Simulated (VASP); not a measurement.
# AlB3P4 (Pmn2_1) in VASP: single point with PBE

Aim: the single point of AlB3P4 with PBE.

Program: VASP 6.6.1. These are calculated values, not measurements. Logs are shortened: lines on timing, memory, paths and dates and some standing lists are left out, and cuts for length are marked.

### Step 1. The cell of the first run

Symmetry: Pmn2_1, No. 31, orthorhombic system. The conventional cell has a = 6.761 Å, b = 5.847 Å, c = 5.589 Å, α = 90.00°, β = 90.00°, γ = 90.00°. Within 3.0 Å of Al (site symmetry m) lie 4 P at 2.30 to 2.32 Å. Within 2.6 Å of B (site symmetry m) lie 4 P at 1.97 to 2.02 Å. B (site symmetry 1) has 4 P at 1.98 to 2.05 Å within 2.6 Å. Within 2.7 Å of P (site symmetry m) lie 3 B at 2.02 to 2.05 Å and 1 Al at 2.32 Å. P (site symmetry 1) has 3 B at 1.97 to 2.02 Å and 1 Al at 2.30 Å within 2.6 Å. P (site symmetry m) has 3 B at 2.02 Å and 1 Al at 2.32 Å within 2.7 Å.

### Step 2. Single point, PBE

Contents of INCAR:

```
PREC     = Accurate       # precision mode
ENCUT    = 500            # plane-wave cutoff, eV
EDIFF    = 1E-6           # SCF threshold, eV
ISMEAR   = 0              # smearing method
SIGMA    = 0.2            # smearing width, eV
LREAL    = False          # projectors in reciprocal space
LASPH    = True           # aspherical terms in the spheres
NELM     = 120            # most SCF steps
ALGO     = Normal         # electronic algorithm
ISIF     = 2              # what is computed and relaxed
LWAVE    = False          # write WAVECAR
LCHARG   = False          # write CHGCAR
GGA      = PE             # functional
NBANDS   = 46             # bands
GGA_COMPAT= False
```

Contents of KPOINTS:

```
regular mesh
0
Gamma
  3 3 3
```

Contents of POSCAR:

```
AlB3P4
1.0
    6.7614995329      0.0000000000      0.0000000000
    0.0000000000      5.8465802589      0.0000000000
    0.0000000000      0.0000000000      5.5890486995
Al B P
2 6 8
Direct
    0.5000000000      0.1629622789      0.5011967028
    0.0000000000      0.8370377211      0.0011967028
    0.5000000000      0.8177157856     -0.0000595284
    0.2515878889      0.3379068972      0.0017965490
    0.7484121111      0.3379068972      0.0017965490
    0.0000000000      0.1822842144      0.4999404716
    0.2484121111      0.6620931028      0.5017965490
    0.7515878889      0.6620931028      0.5017965490
    0.5000000000      0.1532925265      0.9164439780
    0.2246884315      0.3518301928      0.3621026355
    0.7753115685      0.3518301928      0.3621026355
    0.0000000000      0.2096321494      0.8596204785
    0.0000000000      0.8467074735      0.4164439780
    0.2753115685      0.6481698072      0.8621026355
    0.7246884315      0.6481698072      0.8621026355
    0.5000000000      0.7903678506      0.3596204785
```

Potentials or basis: VASP PAW PBE potentials, release 64 (Al, B, P).

Started as:

```sh
cat potpaw_PBE.64/Al/POTCAR potpaw_PBE.64/B/POTCAR potpaw_PBE.64/P/POTCAR > POTCAR
mpirun -np 1 vasp_std > vasp.out
```

OUTCAR:

```text
PREC = Accurate
   ENCUT = 500
   EDIFF = 1E-6
   ISMEAR = 0
   LREAL = False
   LASPH = True
   NELM = 120
   ISIF = 2
   GGA = PE

 ion  position               nearest neighbor table
   1  0.500  0.163  0.501-  10 2.30  11 2.30  16 2.32   9 2.32
   2  0.000  0.837  0.001-  14 2.30  15 2.30  12 2.32  13 2.32
   3  0.500  0.818  1.000-  14 1.97  15 1.97  16 2.02   9 2.02
   4  0.252  0.338  0.002-  14 1.98  12 2.02  10 2.02   9 2.05
   5  0.748  0.338  0.002-  15 1.98  12 2.02  11 2.02   9 2.05
   6  0.000  0.182  0.500-  10 1.97  11 1.97  12 2.02  13 2.02
[... 8 lines left out ...]
  15  0.725  0.648  0.862-   3 1.97   5 1.98   8 2.02   2 2.30
  16  0.500  0.790  0.360-   3 2.02   7 2.02   8 2.02   1 2.32

  LATTYP: Found a simple orthorhombic cell.
 ALAT       =     5.5890486995
 B/A-ratio  =     1.0460778879
 C/A-ratio  =     1.2097764569

  Lattice vectors:

 A1 = (   0.0000000000,   0.0000000000,  -5.5890486995)
 A2 = (   0.0000000000,   5.8465802589,   0.0000000000)
 A3 = (   6.7614995329,   0.0000000000,   0.0000000000)

Analysis of symmetry for initial positions (statically):
=====================================================================
 Subroutine PRICEL returns:
 Original cell was already a primitive cell.

 Routine SETGRP: Setting up the symmetry group for a
 simple orthorhombic supercell.

 Subroutine GETGRP returns: Found  4 space group operations
 (whereof  2 operations were pure point group operations)
 out of a pool of  8 trial point group operations.

The static configuration has the point symmetry C_1h.
 The point group associated with its full space group is C_2v.

Analysis of symmetry for dynamics (positions and initial velocities):
=====================================================================
 Subroutine PRICEL returns:
 Original cell was already a primitive cell.

 Routine SETGRP: Setting up the symmetry group for a
 simple orthorhombic supercell.

 Subroutine GETGRP returns: Found  4 space group operations
 (whereof  2 operations were pure point group operations)
 out of a pool of  8 trial point group operations.

The dynamic configuration has the point symmetry C_1h.
 The point group associated with its full space group is C_2v.

 Subroutine INISYM returns: Found  4 space group operations
 (whereof  2 operations are pure point group operations),
 and found     1 'primitive' translations

----------------------------------------------------------------------------------------

                                     Primitive cell

  volume of cell :     220.9443

  direct lattice vectors                    reciprocal lattice vectors
     6.761499533  0.000000000  0.000000000     0.147896187  0.000000000  0.000000000
     0.000000000  5.846580259  0.000000000     0.000000000  0.171040156  0.000000000
     0.000000000  0.000000000  5.589048700     0.000000000  0.000000000  0.178921325

  length of vectors
     6.761499533  5.846580259  5.589048700     0.147896187  0.171040156  0.178921325

  position of ions in fractional coordinates (direct lattice)
     0.500000000  0.162962279  0.501196703
     0.000000000  0.837037721  0.001196703
     0.500000000  0.817715786  0.999940472
     0.251587889  0.337906897  0.001796549
     0.748412111  0.337906897  0.001796549
     0.000000000  0.182284214  0.499940472
[... 8 lines left out ...]
     0.724688431  0.648169807  0.862102636
     0.500000000  0.790367851  0.359620478

  ion indices of the primitive-cell ions
   primitive index   ion index
                 1           1
                 2           2
                 3           3
                 4           4
                 5           5
                 6           6
[... 8 lines left out ...]
                15          15
                16          16

----------------------------------------------------------------------------------------

 KPOINTS: regular mesh

Automatic generation of k-mesh.
 Grid dimensions read from file:
 generate k-points for:    3    3    3

 Generating k-lattice:

  Cartesian coordinates                     Fractional coordinates (reciprocal lattice)
     0.049298729  0.000000000  0.000000000     0.333333333  0.000000000  0.000000000
     0.000000000  0.057013385  0.000000000     0.000000000  0.333333333  0.000000000
     0.000000000  0.000000000  0.059640442     0.000000000  0.000000000  0.333333333

  Length of vectors
     0.049298729  0.057013385  0.059640442

  Shift w.r.t. Gamma in fractional coordinates (k-lattice)
     0.000000000  0.000000000  0.000000000

 Subroutine IBZKPT returns following result:
 ===========================================

 Found      8 irreducible k-points:

 Following reciprocal coordinates:
            Coordinates               Weight
  0.000000  0.000000  0.000000      1.000000
  0.333333  0.000000  0.000000      2.000000
  0.000000  0.333333  0.000000      2.000000
  0.333333  0.333333  0.000000      4.000000
  0.000000  0.000000  0.333333      2.000000
  0.333333  0.000000  0.333333      4.000000
  0.000000  0.333333  0.333333      4.000000
  0.333333  0.333333  0.333333      8.000000
   k-points           NKPTS =      8   k-points in BZ     NKDIM =      8   number of bands    NBANDS=     46
   number of dos      NEDOS =    301   number of ions     NIONS =     16
   total plane-waves  NPLWV = 100800
   dimension x,y,z NGX =    50 NGY =   48 NGZ =   42
   dimension x,y,z NGXF=   100 NGYF=   96 NGZF=   84
   ions per type =               2   6   8
   NGX,Y,Z   is equivalent  to a cutoff of  12.29, 13.65, 12.49 a.u.
   NGXF,Y,Z  is equivalent  to a cutoff of  24.59, 27.30, 24.99 a.u.
 SYSTEM =  unknown system
   PREC   = accura    normal or accurate (medium, high low for compatibility)
   ISTART =      0    job   : 0-new  1-cont  2-samecut
   ICHARG =      2    charge: 1-file 2-atom 10-const
   ISPIN  =      1    spin polarized calculation?
   LNONCOLLINEAR =      F non collinear calculations
   LSORBIT =      F    spin-orbit coupling
   LASPH  =      T    aspherical Exc in radial PAW
   ENCUT  =  500.0 eV  36.75 Ry    6.06 a.u.  12.33 10.66 10.19*2*pi/ulx,y,z
   NELM   =    120;   NELMIN=  2; NELMDL= -5     # of ELM steps
   EDIFF  = 0.1E-05   stopping-criterion for ELM
   LREAL  =      F    real-space projection
   EDIFFG = 0.1E-04   stopping-criterion for IOM
   NSW    =      0    number of steps for IOM
   IBRION =     -1    ionic relax: 0-MD 1-quasi-New 2-CG
   NFREE  =      0    steps in history (QN), initial steepest desc. (CG)
   ISIF   =      2    stress and relaxation
   ISYM   =      2    0-nonsym 1-usesym 2-fastsym
   POTIM  = 0.5000    time-step for ionic-motion
   TEBEG  =    0.0;   TEEND  =   0.0 temperature during run
   PSTRESS=    0.0 pullay stress
   NELECT =      64.0000    total number of electrons
   NUPDOWN=      -1.0000    fix difference up-down
   EMIN   =  10.00;   EMAX   =-10.00  energy-range for DOS
   EFERMI =   0.00;   METHOD = LEGACY
   ISMEAR =     0;   SIGMA  =   0.20  broadening in eV -4-tet -1-fermi 0-gaus
   EFERMI_NEDOS =   21; number of points for ismear=-14 and -15
   IALGO  =     38    algorithm
   IMIX   =      4    mixing-type and parameters
     AMIX     =   0.40;   BMIX     =  1.00
     AMIX_MAG =   1.60;   BMIX_MAG =  1.00
  volume/ion in A,a.u.               =      13.81        93.19
  Fermi-wavevector in a.u.,A,eV,Ry     =   1.083196  2.046944 15.963912  1.173314
  Thomas-Fermi vector in A             =   2.219257
   LORBIT       =      0    0 simple, 1 ext, 2 COOP (PROOUT), +10 PAW based schemes
   GGA     = PE    functional components
   LHFCALC =     F    Hartree Fock is set to
   AEXX    =    0.0000 exact exchange contribution
   IVDW    =     0    specifies the selected vdW correction
   LEPSILON=     F    determine dielectric tensor
   LRPA    =     F    only Hartree local field effects (RPA)
 non-spin polarized calculation
 Gauss-broadening in eV      SIGMA  =   0.20
  energy-cutoff  :      500.00
  volume of cell :      220.94
 maximum number of plane-waves:      5628
 NGX is ok and might be reduce to    50

 number of electron      63.9999999 magnetization

 Free energy of the ion-electron system (eV)
  ---------------------------------------------------
  ext. energy  EPLUGINS =         0.00000000
  ---------------------------------------------------
  free energy    TOTEN  =       -95.47877191 eV

  energy without entropy =      -95.47860870  energy(sigma->0) =      -95.47869031

 E-fermi :   7.4451     XC(G=0): -10.3613

 val. band max:        7.0482938359   @ k =   0.0000   0.0000   0.0000
 cond. band min:       7.8420164967   @ k =   0.0000   0.0000   0.0000
 fundamental gap:      0.7937226608
 Fermi energy:         7.4451326575

 k-point     1 :       0.0000    0.0000    0.0000
  band No.  band energies     occupation
      1      -7.8155      2.00000
      2      -5.6239      2.00000
      3      -5.4941      2.00000
      4      -5.1465      2.00000
      5      -4.5430      2.00000
      6      -3.8323      2.00000
[... 36 lines left out ...]
     43      11.4047      0.00000
     44      11.5668      0.00000

 k-point     2 :       0.3333    0.0000    0.0000
  band No.  band energies     occupation
      1      -7.5309      2.00000
      2      -6.7151      2.00000
      3      -4.8826      2.00000
      4      -4.7003      2.00000
      5      -4.1642      2.00000
      6      -4.0556      2.00000
[... 36 lines left out ...]
     43      11.4553      0.00000
     44      12.1282      0.00000

 k-point     3 :       0.0000    0.3333    0.0000
  band No.  band energies     occupation
      1      -7.4694      2.00000
      2      -6.2758      2.00000
      3      -5.3828      2.00000
      4      -5.1215      2.00000
      5      -4.5601      2.00000
      6      -3.8787      2.00000
[... 36 lines left out ...]
     43      11.1878      0.00000
     44      11.3155      0.00000

 k-point     4 :       0.3333    0.3333    0.0000
  band No.  band energies     occupation
      1      -7.1966      2.00000
      2      -6.4806      2.00000
      3      -5.8061      2.00000
      4      -5.2126      2.00000
      5      -4.4513      2.00000
      6      -3.8864      2.00000
[... 36 lines left out ...]
     43      11.2229      0.00000
     44      11.3627      0.00000

 k-point     5 :       0.0000    0.0000    0.3333
  band No.  band energies     occupation
      1      -7.3940      2.00000
      2      -6.2431      2.00000
      3      -5.1540      2.00000
      4      -5.1178      2.00000
      5      -4.3190      2.00000
      6      -4.2122      2.00000
[... 36 lines left out ...]
     43      10.6191      0.00000
     44      10.8772      0.00000

 k-point     6 :       0.3333    0.0000    0.3333
  band No.  band energies     occupation
      1      -7.1177      2.00000
      2      -6.3827      2.00000
      3      -5.8122      2.00000
      4      -5.1135      2.00000
      5      -4.4555      2.00000
      6      -3.9664      2.00000
[... 36 lines left out ...]
     43      10.9981      0.00000
     44      11.0744      0.00000

 k-point     7 :       0.0000    0.3333    0.3333
  band No.  band energies     occupation
      1      -7.0516      2.00000
      2      -5.9637      2.00000
      3      -5.8226      2.00000
      4      -5.0172      2.00000
      5      -4.9168      2.00000
      6      -4.3023      2.00000
[... 36 lines left out ...]
     43      10.5901      0.00000
     44      11.0345      0.00000

 k-point     8 :       0.3333    0.3333    0.3333
  band No.  band energies     occupation
      1      -6.7855      2.00000
      2      -6.1035      2.00000
      3      -5.6850      2.00000
      4      -5.3360      2.00000
      5      -4.9472      2.00000
      6      -4.8864      2.00000
[... 36 lines left out ...]
     43      11.0740      0.00000
     44      11.1452      0.00000
 [bands above 44 left out]

------------------------ aborting loop because EDIFF is reached ----------------------------------------

  FORCE on cell =-STRESS in cart. coord.  units (eV):
  Direction    XX          YY          ZZ          XY          YZ          ZX
  --------------------------------------------------------------------------------------
  -------------------------------------------------------------------------------------
  Total       -0.1726334     -0.2364105     -0.6175096      0.0000000      0.0000000      0.0000000
  in kB       -1.2518506     -1.7143304     -4.4778700      0.0000000      0.0000000      0.0000000
  external PRESSURE =      -2.4813503 kB  Pullay stress =       0.0000000 kB

 VOLUME and BASIS-vectors are now :
 -----------------------------------------------------------------------------
  energy-cutoff  :      500.00
  volume of cell :      220.94
      direct lattice vectors                 reciprocal lattice vectors
     6.761499533  0.000000000  0.000000000     0.147896187  0.000000000  0.000000000
     0.000000000  5.846580259  0.000000000     0.000000000  0.171040156  0.000000000
     0.000000000  0.000000000  5.589048700     0.000000000  0.000000000  0.178921325

 POSITION                                       TOTAL-FORCE (eV/Angst)
 -----------------------------------------------------------------------------------
      3.38075      0.95277      2.80121         0.000000     -0.003550      0.019462
      0.00000      4.89381      0.00669         0.000000      0.003550      0.019462
      3.38075      4.78084      5.58872         0.000000     -0.042037     -0.009136
      1.70111      1.97560      0.01004        -0.006077     -0.028515     -0.008360
      5.06039      1.97560      0.01004         0.006077     -0.028515     -0.008360
      0.00000      1.06574      2.79419         0.000000      0.042037     -0.009136
[... 8 lines left out ...]
      4.89998      3.78958      4.81833        -0.011889      0.008950     -0.010950
      3.38075      4.62095      2.00994         0.000000     -0.036690     -0.016839
 -----------------------------------------------------------------------------------
    total drift:                               -0.000000     -0.000000      0.000010

  FREE ENERGIE OF THE ION-ELECTRON SYSTEM (eV)
  ---------------------------------------------------
  free  energy   TOTEN  =       -95.4787719116 eV

  energy  without entropy=      -95.4786087049  energy(sigma->0) =      -95.47869031
```

It took 96 s on 1 thread of Intel Xeon (Emerald Rapids), shared host; peak memory 0.33 GiB.

What came out:

```yaml
Free_energy: -95.4788 eV
Pressure: -0.2 GPa
Largest_force: 0.048 eV/Å
Band_gap_on_the_k_mesh: 0.79 eV
```

Forces on the atoms (eV/Å):
```
Al   0.000 -0.004  0.019
Al   0.000  0.004  0.019
B    0.000 -0.042 -0.009
B   -0.006 -0.029 -0.008
B    0.006 -0.029 -0.008
B    0.000  0.042 -0.009
B    0.006  0.029 -0.008
B   -0.006  0.029 -0.008
P    0.000  0.017  0.045
P   -0.012 -0.009 -0.011
P    0.012 -0.009 -0.011
P    0.000  0.037 -0.017
P    0.000 -0.017  0.045
P    0.012  0.009 -0.011
P   -0.012  0.009 -0.011
P    0.000 -0.037 -0.017
```

Stress tensor (GPa, compression positive):
```
-0.13  0.00  0.00
 0.00 -0.17  0.00
 0.00  0.00 -0.45
```

Caveat: semilocal functionals underestimate gaps, and a narrow one can read as zero. A k mesh can miss the band edges.
